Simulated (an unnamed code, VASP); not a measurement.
## MgI2 in VASP and in the unnamed code

Contents of POSCAR:

```
MgI2
1.0
    4.1400000000      0.0000000000      0.0000000000
   -2.0700000000      3.5853451717      0.0000000000
    0.0000000000      0.0000000000      6.8800000000
Mg I
1 2
Direct
   -0.1000000000     -0.0500000000      0.0375000000
    0.4333333333      0.7166666667      0.2125000000
    0.6666666667      0.3333333333      0.7500000000
```

Contents of INCAR.step1:

```
SYSTEM = MgI2
PREC = Accurate
ENCUT = 520
ISMEAR = -1
SIGMA = 0.03
LREAL = .FALSE.
LASPH = .TRUE.
NELM = 80
NBANDS = 15
GGA = PE
ALGO = Normal
EDIFF = 1E-4
LWAVE = .TRUE.
LCHARG = .FALSE.
```

The input INCAR.step2:

```
SYSTEM = MgI2
PREC = Accurate
ENCUT = 520
EDIFF = 1E-8
ISMEAR = -1
SIGMA = 0.03
LREAL = .FALSE.
LASPH = .TRUE.
NELM = 80
ALGO = Normal
ISIF = 2
LWAVE = .FALSE.
LCHARG = .FALSE.
METAGGA = R2SCAN
LMIXTAU = .TRUE.
LEFG = .TRUE.
NBANDS = 15
ISTART = 1
```

Contents of KPOINTS:

```
Automatic mesh
0
G
  7 7 4
  0 0 0
```

Input for the unnamed code:

```yaml
crystal:
  lattice:
    - [4.14, 0.0, 0.0]
    - [-2.07, 3.5853451717, 0.0]
    - [0.0, 0.0, 6.88]
  atoms:
    - { symbol: Mg, position: [-0.1, -0.05, 0.0375] }
    - { symbol: I, position: [0.4333333333, 0.7166666667, 0.2125] }
    - { symbol: I, position: [0.6666666667, 0.3333333333, 0.75] }
kpoints:
  mp_grid: { grid: [7, 7, 4] }
scf:
  occupations: { method: fermi_dirac, width: 0.03 }
hamiltonian:
  xc: r2scan
  pseudopotentials: { kind: paw }
output:
  forces: true
  stress: true
  eigenvalues: true
  efg: { contact_densities: true }
  populations: true
```

Change from the starting cell: shortest bond scaled by 0.7, PAW files.

Alike in both runs: task electric field gradients; functional r2SCAN; k mesh 7 × 7 × 4; occupations fermi-dirac, width 0.03 eV; no spin polarisation.

```csv
,VASP,unnamed code
version,VASP 6.6.1,unnamed code
potentials or method,"VASP PAW PBE potentials, release 64 (Mg, I)","PAW with the unnamed code's default frozen-core files, scalar-relativistic"
plane-wave cutoff (eV),520,500
valence electrons in the cell,16,44
```

The unnamed code gave:

- gap on the k mesh at the Fermi level (eV): 3.04
- pressure (GPa): 12.5
- traceless stress, the component that is largest in VASP (GPa): -15.22
- rms of the force components (eV/Å): 5.552
- size of Vzz on the site where it differs most (V/Å²): 248.1

Q: Estimate VASP's values.

A: gap on the k mesh at the Fermi level (eV): 3.00; pressure (GPa): 12.5; traceless stress, the component that is largest in VASP (GPa): -15.32; rms of the force components (eV/Å): 5.585; size of Vzz on the site where it differs most (V/Å²): 269.9.

VASP's potentials were made for PBE, not for r2SCAN. Atom by atom the forces differ by 0.033 eV/Å (rms over components). VASP's potentials hold 16 valence electrons a cell and the unnamed code's 44, so a difference there can come from the potentials and not from the codes.

Spin-orbit coupling is off throughout.

How long it took:

- unnamed code: 25 s of wall time on 1 thread of an Intel Xeon Platinum 8488C (Sapphire Rapids), started by `dft run input.yaml --threads 1 --pin off --max-ram 3072MiB --backend cpu --events-out ev --progress --plain --runs-dir out`.

Each time is that of a single run on a host shared with other jobs, which can slow it. A time includes anything else that the run computed. The unnamed code was a development build. These times show the scale of the cost.
